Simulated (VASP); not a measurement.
# B2N3O (P-3m1) in VASP: notebook

B2N3O is run at these levels: PBE; tasks: single point.

Everything below comes from runs of VASP 6.6.1. Logs are shortened: lines on timing, memory, paths and dates and some standing lists are left out, and cuts for length are marked.

### 1 The cell of the first run

The structure is trigonal, space group P-3m1 (No. 164). The conventional cell has a = 3.917 Å, b = 3.917 Å, c = 5.206 Å, α = 90.00°, β = 90.00°, γ = 120.00°. Within 1.7 Å of B (site symmetry 3m) lie 1 N at 1.30 Å and 1 O at 1.30 Å. N (site symmetry 3m) has 3 O at 2.26 Å and 3 N at 2.27 Å and 6 B at 2.55 to 2.67 Å within 3.0 Å. Within 1.7 Å of N (site symmetry -3m) lie 2 B at 1.30 Å. Within 1.7 Å of O (site symmetry -3m) lie 2 B at 1.30 Å.

The cell was generated, and may not be a known phase.

### 2 Single point, PBE

Input file INCAR:

```
PREC = Accurate
ENCUT = 520
EDIFF = 1E-6
ISMEAR = 0
SIGMA = 0.1
LREAL = F
LASPH = T
NELM = 60
ALGO = Normal
ISIF = 2
LWAVE = F
LCHARG = F
GGA = PE
NBANDS = 22
```

Input file KPOINTS:

```
Automatic mesh
0
Gamma
  6 6 4
```

Input file POSCAR:

```
B2N3O
1.0
    3.9174854265      0.0000000000      0.0000000000
   -1.9587427133      3.3926418983      0.0000000000
    0.0000000000      0.0000000000      5.2055014878
B N O
2 3 1
Direct
    0.0000000000      0.0000000000      0.7499706251
    0.0000000000      0.0000000000      0.2500293749
    0.3333333333      0.6666666667      0.0229084724
    0.6666666667      0.3333333333      0.9770915276
    0.0000000000      0.0000000000      0.5000000000
    0.0000000000      0.0000000000      0.0000000000
```

Potentials or basis: VASP PAW PBE potentials, release 64 (B, N, O).

Run with:

```
$ cat potpaw_PBE.64/B/POTCAR potpaw_PBE.64/N/POTCAR potpaw_PBE.64/O/POTCAR > POTCAR
$ mpirun -np 1 vasp_std > vasp.out
```

OUTCAR:

```text
PREC = Accurate
   ENCUT = 520
   EDIFF = 1E-6
   ISMEAR = 0
   LREAL = F
   LASPH = T
   NELM = 60
   ISIF = 2
   GGA = PE

 ion  position               nearest neighbor table
   1  0.000  0.000  0.750-   5 1.30   6 1.30
   2  0.000  0.000  0.250-   5 1.30   6 1.30
   3  0.333  0.667  0.023-
   4  0.667  0.333  0.977-
   5  0.000  0.000  0.500-   1 1.30   2 1.30
   6  0.000  0.000  0.000-   1 1.30   2 1.30

  LATTYP: Found a hexagonal cell.
 ALAT       =     3.9174854265
 C/A-ratio  =     1.3287864334

  Lattice vectors:

 A1 = (   3.9174854265,   0.0000000000,   0.0000000000)
 A2 = (  -1.9587427133,   3.3926418983,   0.0000000000)
 A3 = (   0.0000000000,   0.0000000000,   5.2055014878)

Analysis of symmetry for initial positions (statically):
=====================================================================
 Subroutine PRICEL returns:
 Original cell was already a primitive cell.

 Routine SETGRP: Setting up the symmetry group for a
 hexagonal supercell.

 Subroutine GETGRP returns: Found 12 space group operations
 (whereof 12 operations were pure point group operations)
 out of a pool of 24 trial point group operations.

The static configuration has the point symmetry D_3d.

Analysis of symmetry for dynamics (positions and initial velocities):
=====================================================================
 Subroutine PRICEL returns:
 Original cell was already a primitive cell.

 Routine SETGRP: Setting up the symmetry group for a
 hexagonal supercell.

 Subroutine GETGRP returns: Found 12 space group operations
 (whereof 12 operations were pure point group operations)
 out of a pool of 24 trial point group operations.

The dynamic configuration has the point symmetry D_3d.

 Subroutine INISYM returns: Found 12 space group operations
 (whereof 12 operations are pure point group operations),
 and found     1 'primitive' translations

----------------------------------------------------------------------------------------

                                     Primitive cell

  volume of cell :      69.1844

  direct lattice vectors                    reciprocal lattice vectors
     3.917485426  0.000000000  0.000000000     0.255265787  0.147377771  0.000000000
    -1.958742713  3.392641898  0.000000000     0.000000000  0.294755542  0.000000000
     0.000000000  0.000000000  5.205501488     0.000000000  0.000000000  0.192104450

  length of vectors
     3.917485426  3.917485427  5.205501488     0.294755542  0.294755542  0.192104450

  position of ions in fractional coordinates (direct lattice)
     0.000000000  0.000000000  0.749970625
     0.000000000  0.000000000  0.250029375
     0.333333333  0.666666667  0.022908472
     0.666666667  0.333333333  0.977091528
     0.000000000  0.000000000  0.500000000
     0.000000000  0.000000000  0.000000000

  ion indices of the primitive-cell ions
   primitive index   ion index
                 1           1
                 2           2
                 3           3
                 4           4
                 5           5
                 6           6

----------------------------------------------------------------------------------------

 KPOINTS: Automatic mesh

Automatic generation of k-mesh.
 Grid dimensions read from file:
 generate k-points for:    6    6    4

 Generating k-lattice:

  Cartesian coordinates                     Fractional coordinates (reciprocal lattice)
     0.042544298  0.024562962  0.000000000     0.166666667  0.000000000  0.000000000
     0.000000000  0.049125924  0.000000000     0.000000000  0.166666667  0.000000000
     0.000000000  0.000000000  0.048026112     0.000000000  0.000000000  0.250000000

  Length of vectors
     0.049125924  0.049125924  0.048026112

  Shift w.r.t. Gamma in fractional coordinates (k-lattice)
     0.000000000  0.000000000  0.000000000

 Subroutine IBZKPT returns following result:
 ===========================================

 Found     24 irreducible k-points:

 Following reciprocal coordinates:
            Coordinates               Weight
  0.000000  0.000000  0.000000      1.000000
  0.166667  0.000000  0.000000      6.000000
  0.333333  0.000000  0.000000      6.000000
  0.500000  0.000000  0.000000      3.000000
  0.166667  0.166667  0.000000      6.000000
  0.333333  0.166667  0.000000     12.000000
[... 16 lines left out ...]
  0.333333  0.166667  0.500000     12.000000
  0.333333  0.333333  0.500000      2.000000
   k-points           NKPTS =     24   k-points in BZ     NKDIM =     24   number of bands    NBANDS=     22
   number of dos      NEDOS =    301   number of ions     NIONS =      6
   total plane-waves  NPLWV =  36000
   dimension x,y,z NGX =    30 NGY =   30 NGZ =   40
   dimension x,y,z NGXF=    60 NGYF=   60 NGZF=   80
   ions per type =               2   3   1
   NGX,Y,Z   is equivalent  to a cutoff of  12.73, 12.73, 12.77 a.u.
   NGXF,Y,Z  is equivalent  to a cutoff of  25.46, 25.46, 25.55 a.u.
 SYSTEM =  unknown system
   PREC   = accura    normal or accurate (medium, high low for compatibility)
   ISTART =      0    job   : 0-new  1-cont  2-samecut
   ICHARG =      2    charge: 1-file 2-atom 10-const
   ISPIN  =      1    spin polarized calculation?
   LNONCOLLINEAR =      F non collinear calculations
   LSORBIT =      F    spin-orbit coupling
   LASPH  =      T    aspherical Exc in radial PAW
   ENCUT  =  520.0 eV  38.22 Ry    6.18 a.u.   7.28  7.28  9.68*2*pi/ulx,y,z
   NELM   =     60;   NELMIN=  2; NELMDL= -5     # of ELM steps
   EDIFF  = 0.1E-05   stopping-criterion for ELM
   LREAL  =      F    real-space projection
   EDIFFG = 0.1E-04   stopping-criterion for IOM
   NSW    =      0    number of steps for IOM
   IBRION =     -1    ionic relax: 0-MD 1-quasi-New 2-CG
   NFREE  =      0    steps in history (QN), initial steepest desc. (CG)
   ISIF   =      2    stress and relaxation
   ISYM   =      2    0-nonsym 1-usesym 2-fastsym
   POTIM  = 0.5000    time-step for ionic-motion
   TEBEG  =    0.0;   TEEND  =   0.0 temperature during run
   PSTRESS=    0.0 pullay stress
   NELECT =      27.0000    total number of electrons
   NUPDOWN=      -1.0000    fix difference up-down
   EMIN   =  10.00;   EMAX   =-10.00  energy-range for DOS
   EFERMI =   0.00;   METHOD = LEGACY
   ISMEAR =     0;   SIGMA  =   0.10  broadening in eV -4-tet -1-fermi 0-gaus
   EFERMI_NEDOS =   21; number of points for ismear=-14 and -15
   IALGO  =     38    algorithm
   IMIX   =      4    mixing-type and parameters
     AMIX     =   0.40;   BMIX     =  1.00
     AMIX_MAG =   1.60;   BMIX_MAG =  1.00
  volume/ion in A,a.u.               =      11.53        77.81
  Fermi-wavevector in a.u.,A,eV,Ry     =   1.196355  2.260783 19.473548  1.431265
  Thomas-Fermi vector in A             =   2.332297
   LORBIT       =      0    0 simple, 1 ext, 2 COOP (PROOUT), +10 PAW based schemes
   GGA     = PE    functional components
   LHFCALC =     F    Hartree Fock is set to
   AEXX    =    0.0000 exact exchange contribution
   IVDW    =     0    specifies the selected vdW correction
   LEPSILON=     F    determine dielectric tensor
   LRPA    =     F    only Hartree local field effects (RPA)
 non-spin polarized calculation
 Gauss-broadening in eV      SIGMA  =   0.10
  energy-cutoff  :      520.00
  volume of cell :       69.18
 maximum number of plane-waves:      1892
 NGX is ok and might be reduce to    30

 number of electron      26.9999992 magnetization

 Free energy of the ion-electron system (eV)
  ---------------------------------------------------
  ext. energy  EPLUGINS =         0.00000000
  ---------------------------------------------------
  free energy    TOTEN  =       -35.86397844 eV

  energy without entropy =      -35.84529587  energy(sigma->0) =      -35.85463715

 E-fermi :   1.4616     XC(G=0):  -9.2896

 val. band max:        1.4092197085   @ k =   0.1667   0.1667   0.5000
 cond. band min:       1.4776366648   @ k =   0.3333   0.1667   0.0000
 fundamental gap:      0.0684169564
 Fermi energy:         1.4615741162

 k-point     1 :       0.0000    0.0000    0.0000
  band No.  band energies     occupation
      1     -22.0440      2.00000
      2     -15.2311      2.00000
      3     -12.1909      2.00000
      4     -11.2944      2.00000
      5      -8.8216      2.00000
      6      -7.9020      2.00000
[... 14 lines left out ...]
     21      11.1367      0.00000
     22      11.1716      0.00000

 k-point     2 :       0.1667    0.0000    0.0000
  band No.  band energies     occupation
      1     -22.0042      2.00000
      2     -15.2043      2.00000
      3     -12.2936      2.00000
      4     -11.2599      2.00000
      5      -9.2224      2.00000
      6      -7.8890      2.00000
[... 14 lines left out ...]
     21      11.1052      0.00000
     22      11.1097      0.00000

 k-point     3 :       0.3333    0.0000    0.0000
  band No.  band energies     occupation
      1     -21.9223      2.00000
      2     -15.1468      2.00000
      3     -12.4450      2.00000
      4     -11.1863      2.00000
      5     -10.0576      2.00000
      6      -7.8501      2.00000
[... 14 lines left out ...]
     21      11.0061      0.00000
     22      11.0371      0.00000
[... 476 lines left out ...]
 k-point    23 :       0.3333    0.1667    0.5000
  band No.  band energies     occupation
      1     -21.8802      2.00000
      2     -15.1290      2.00000
      3     -12.3301      2.00000
      4     -11.0705      2.00000
      5     -10.8219      2.00000
      6      -7.9344      2.00000
[... 14 lines left out ...]
     21       8.9739      0.00000
     22       9.0340      0.00000

 k-point    24 :       0.3333    0.3333    0.5000
  band No.  band energies     occupation
      1     -21.8595      2.00000
      2     -15.1160      2.00000
      3     -11.7649      2.00000
      4     -11.7649      2.00000
      5     -11.0486      2.00000
      6      -7.9412      2.00000
[... 14 lines left out ...]
     21       8.9954      0.00000
     22       9.1426      0.00000

------------------------ aborting loop because EDIFF is reached ----------------------------------------

  FORCE on cell =-STRESS in cart. coord.  units (eV):
  Direction    XX          YY          ZZ          XY          YZ          ZX
  --------------------------------------------------------------------------------------
  -------------------------------------------------------------------------------------
  Total        0.0044021      0.0044021     -0.3545795     -0.0000000      0.0000000     -0.0000000
  in kB        0.1019446      0.1019446     -8.2113820     -0.0000000      0.0000000     -0.0000000
  external PRESSURE =      -2.6691643 kB  Pullay stress =       0.0000000 kB

 VOLUME and BASIS-vectors are now :
 -----------------------------------------------------------------------------
  energy-cutoff  :      520.00
  volume of cell :       69.18
      direct lattice vectors                 reciprocal lattice vectors
     3.917485426  0.000000000  0.000000000     0.255265787  0.147377771  0.000000000
    -1.958742713  3.392641898  0.000000000     0.000000000  0.294755542  0.000000000
     0.000000000  0.000000000  5.205501488     0.000000000  0.000000000  0.192104450

 POSITION                                       TOTAL-FORCE (eV/Angst)
 -----------------------------------------------------------------------------------
      0.00000      0.00000      3.90397        -0.000000     -0.000000     -0.039878
      0.00000      0.00000      1.30153         0.000000      0.000000      0.039878
     -0.00000      2.26176      0.11925        -0.000000      0.000000     -0.005487
      1.95874      1.13088      5.08625         0.000000     -0.000000      0.005487
      0.00000      0.00000      2.60275        -0.000000      0.000000      0.000000
      0.00000      0.00000      0.00000        -0.000000      0.000000      0.000000
 -----------------------------------------------------------------------------------
    total drift:                                0.000000      0.000000     -0.000000

  FREE ENERGIE OF THE ION-ELECTRON SYSTEM (eV)
  ---------------------------------------------------
  free  energy   TOTEN  =       -35.8639784403 eV

  energy  without entropy=      -35.8452958665  energy(sigma->0) =      -35.85463715
```

It took 32 s on 1 thread of Intel Xeon Platinum 8259CL at 2.50GHz (Skylake/Cascade Lake), shared host; peak memory 0.19 GiB.

What came out:

```yaml
Free_energy: -35.8640 eV
Pressure: -0.3 GPa
Largest_force: 0.040 eV/Å
Band_gap_on_the_k_mesh: zero (an odd number of electrons rules out a gap without spin polarisation)
```

Forces in eV/Å, atoms in the order of the input:
```
B    0.000  0.000 -0.040
B    0.000  0.000  0.040
N    0.000  0.000 -0.005
N    0.000  0.000  0.005
N    0.000  0.000  0.000
O    0.000  0.000  0.000
```

Caveat: an odd number of electrons without spin polarisation forces a metal; a magnetic or distorted state may lie lower.

### 3 Single point, PBE, collinear spin, ferromagnetic start

Input file INCAR:

```
PREC     = Accurate       # precision mode
ENCUT    = 520            # plane-wave cutoff, eV
EDIFF    = 1E-7           # SCF threshold, eV
ISMEAR   = 0              # smearing method
SIGMA    = 0.1            # smearing width, eV
LREAL    = F              # projectors in reciprocal space
LASPH    = T              # aspherical terms in the spheres
NELM     = 150            # most SCF steps
ALGO     = Normal         # electronic algorithm
ISIF     = 2              # what is computed and relaxed
LWAVE    = F              # write WAVECAR
LCHARG   = T              # write CHGCAR
ISPIN    = 2              # spin polarisation
MAGMOM   = 0 0 1 1 1 1    # initial moments
LORBIT   = 11             # projections on sites
GGA      = PE             # functional
LELF     = T              # ELF
LVHAR    = T            
NBANDS   = 26             # bands
```

Input file KPOINTS:

```
regular mesh
0
Gamma
  6 6 4
```

POSCAR is that of step 2.

Potentials or basis: VASP PAW PBE potentials, release 64 (B, N, O).

Run with:

```
$ cat potpaw_PBE.64/B/POTCAR potpaw_PBE.64/N/POTCAR potpaw_PBE.64/O/POTCAR > POTCAR
$ mpirun -np 1 vasp_std > vasp.out
```

It took 83 s on 1 thread of Intel Xeon Platinum 8259CL at 2.50GHz (Skylake/Cascade Lake), shared host; peak memory 0.24 GiB.

It converged, with:

* Free energy: -35.8585 eV
* Pressure: 0.5 GPa
* Largest force: 0.295 eV/Å
* Net moment: 0.78 μB per cell
* Site moments: B -0.01; N +0.28, +0.00 (each value once); O +0.04 μB
* Valence electrons inside the program's atomic spheres: B 2.11; N 3.33, 4.03 (each value once); O 5.33

Forces in eV/Å, atoms in the order of the input:
```
B    0.000  0.000  0.148
B    0.000  0.000 -0.148
N    0.000  0.000 -0.295
N    0.000  0.000  0.295
N    0.000  0.000  0.000
O    0.000  0.000  0.000
```

Stress tensor (GPa, compression positive):
```
 1.64  0.00  0.00
 0.00  1.64  0.00
 0.00  0.00 -1.77
```

Levels at points of the mesh, in eV from the Fermi level:
Spin up:
| k point | band 10 | band 11 | band 12 | band 13 | band 14 | band 15 | band 16 | band 17 | band 18 | band 19 |
| --- | --- | --- | --- | --- | --- | --- | --- | --- | --- | --- |
| (0.00, 0.00, 0.00) | -3.04 | -2.77 | -2.77 | -2.19 | 0.13 | 2.20 | 2.20 | 2.35 | 2.35 | 3.73 |
| (0.50, 0.00, 0.00) | -3.00 | -2.88 | -1.43 | -1.13 | -0.87 | 1.15 | 1.23 | 2.36 | 3.51 | 5.81 |
| (0.00, 0.00, 0.50) | -3.60 | -3.01 | -3.01 | -2.48 | 0.14 | 2.20 | 2.20 | 5.41 | 5.41 | 5.91 |
| (0.50, 0.00, 0.50) | -3.78 | -1.67 | -1.16 | -1.02 | -0.97 | 1.14 | 1.57 | 4.10 | 5.14 | 6.06 |
Spin down:
```tsv
k point	band 11	band 12	band 13	band 14	band 15	band 16
(0.00, 0.00, 0.00)	-2.68	-2.68	-1.51	1.01	2.30	2.30
(0.50, 0.00, 0.00)	-2.40	-1.02	-0.82	-0.10	1.45	1.63
(0.00, 0.00, 0.50)	-2.66	-2.66	-1.85	1.03	2.63	2.63
(0.50, 0.00, 0.50)	-1.25	-0.84	-0.39	-0.27	1.61	2.01
```

Caveat: a moment this small can come from the mesh or the smearing.

The gap in the log of VASP goes by the Fermi energy; the results here count the filled bands.